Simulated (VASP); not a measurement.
A run of VASP 6.6.1 is set up as follows.

INCAR

```
ALGO = Normal ; EDIFF = 1E-6
EDIFFG = -0.01 ; ENCUT = 600
GGA = PE ; IBRION = 2
ISIF = 3 ; ISMEAR = 0
LASPH = T ; LCHARG = F
LREAL = F ; LWAVE = F
NELM = 100 ; NSW = 100
PREC = Accurate ; SIGMA = 0.1
```

Contents of KPOINTS:

```
k-points
0
Gamma
  12 12 6
```

File POSCAR:

```
Mg2GaO3
1.0
    3.0778445330      0.0000000000      0.0000000000
   -1.5389222665      2.6654915545      0.0000000000
    0.0000000000      0.0000000000      7.6954856929
Mg Ga O
2 1 3
Direct
    0.3333333333      0.6666666667      0.3415981708
    0.6666666667      0.3333333333      0.6584018292
    0.0000000000      0.0000000000      0.0000000000
    0.3333333333      0.6666666667      0.8131062848
    0.6666666667      0.3333333333      0.1868937152
    0.0000000000      0.0000000000      0.5000000000
```

Potentials or basis: VASP PAW PBE potentials, release 64 (Mg, Ga_d, O).

Launch:

```bash
$ cat potpaw_PBE.64/Mg/POTCAR potpaw_PBE.64/Ga_d/POTCAR potpaw_PBE.64/O/POTCAR > POTCAR
$ mpirun -np 1 vasp_std > vasp.out
```

**Question.** Estimate the relaxed cell.

**Answer.** a = 3.071 Å, b = 3.071 Å, c = 7.698 Å, α = 90.00°, β = 90.00°, γ = 120.00°.

**Question.** What does it give for the space group after relaxing (to 0.1 Å)?

**Answer.** P-3m1 (No. 164).

**Question.** Estimate the band gap on the k mesh.

**Answer.** Zero (an odd number of electrons rules out a gap without spin polarisation).

**Question.** What does it give for the relaxed volume?

**Answer.** 10.48 Å³/atom.

Step by step:
| step | energy change (eV) | largest force (eV/Å) | pressure (GPa) | volume (Å³) |
| --- | --- | --- | --- | --- |
| 1 | 0.0000 | 0.0332 | -0.51 | 63.13 |
| 2 | -0.0005 | 0.0258 | 0.15 | 62.83 |
| 3 | -0.0005 | 0.0268 | 0.07 | 62.86 |
| 4 | -0.0006 | 0.0146 | 0.02 | 62.87 |
| 5 | -0.0007 | 0.0093 | -0.02 | 62.88 |

Caveat: an odd number of electrons without spin polarisation forces a metal; a magnetic or distorted state may lie lower.

Run time: the PBE cell relaxation behind this (6 atoms in its input) took 9 min (wall time) on one MPI rank of Intel Xeon 6975P-C (Granite Rapids). The host was shared with other jobs.
